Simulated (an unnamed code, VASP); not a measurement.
**Two plane-wave programs on Cu8HO8**

```
CELL_PARAMETERS angstrom
4.67320 -3.47700 0.00000
4.67320 3.47700 0.00000
-0.76216 0.00000 5.06194
ATOMIC_POSITIONS crystal
Cu 0.99321 0.23761 0.01950
Cu 0.25363 0.99572 0.50366
Cu 0.01447 0.74871 0.98147
Cu 0.23983 0.46986 0.54924
Cu 0.50279 0.22952 0.00820
Cu 0.76127 0.99115 0.49500
Cu 0.52583 0.75235 0.97018
Cu 0.76573 0.48953 0.49576
O 0.26816 0.23010 0.26923
O 0.22080 0.23499 0.78717
O 0.29780 0.75819 0.21219
O 0.24274 0.76084 0.72927
O 0.76892 0.22250 0.25653
O 0.72944 0.25826 0.75723
O 0.79364 0.72489 0.23278
O 0.74665 0.76128 0.73189
H 0.34971 0.60139 0.29833
```

Alike in both runs: functional LDA; k mesh 2 × 2 × 2; occupations gaussian, width 0.02 eV; collinear spin.

The unnamed code relaxed the structure, and its values are those at the end. VASP's run is a single point on that final structure, the one shown.

|  | VASP | unnamed code |
| --- | --- | --- |
| version | VASP 6.6.1 | unnamed code |
| potentials or method | VASP PAW LDA potentials, release 64 (Cu_sv_GW, O, H) | scalar-relativistic, plane waves, PAW |
| plane-wave cutoff (eV) | 610 | 420 |
| valence electrons in the cell | 201 | 201 |

The unnamed code gave:

```
rms of the force components (eV/Å) : 0.004
net moment per atom (μB)           : 0.00
```

Problem. Estimate VASP's values.

Solution. rms of the force components (eV/Å): 0.030; net moment per atom (μB): 0.00.

The unnamed code warns that its potentials were made for another functional, while VASP's fit it. LDA's correlation is that of Perdew and Zunger in VASP and of Perdew and Wang (1992) in the unnamed code. The unnamed code's warnings: filled band counts differ across k points, seeded moment not kept.

The k mesh is coarse, so the values compare programs but aren't converged.

Run times:

|  | unnamed code | VASP |
| --- | --- | --- |
| wall time | 296 s | not given |
| run on | 2 threads | 1 core |
| processor | AMD EPYC 7B13 (Zen 3) | Intel Xeon Platinum 8488C (Sapphire Rapids) |
| launch command | `dft run input.yaml --threads 2 --pin off --max-ram 5120MiB --backend cpu --events-out ev --progress --plain --runs-dir out` | `mpirun -np 1 vasp_std > vasp.out` |

Each time is that of a single run on a host shared with other jobs, which can slow it. The unnamed code's time covers its whole relaxation, of 15 steps. The unnamed code was a development build.
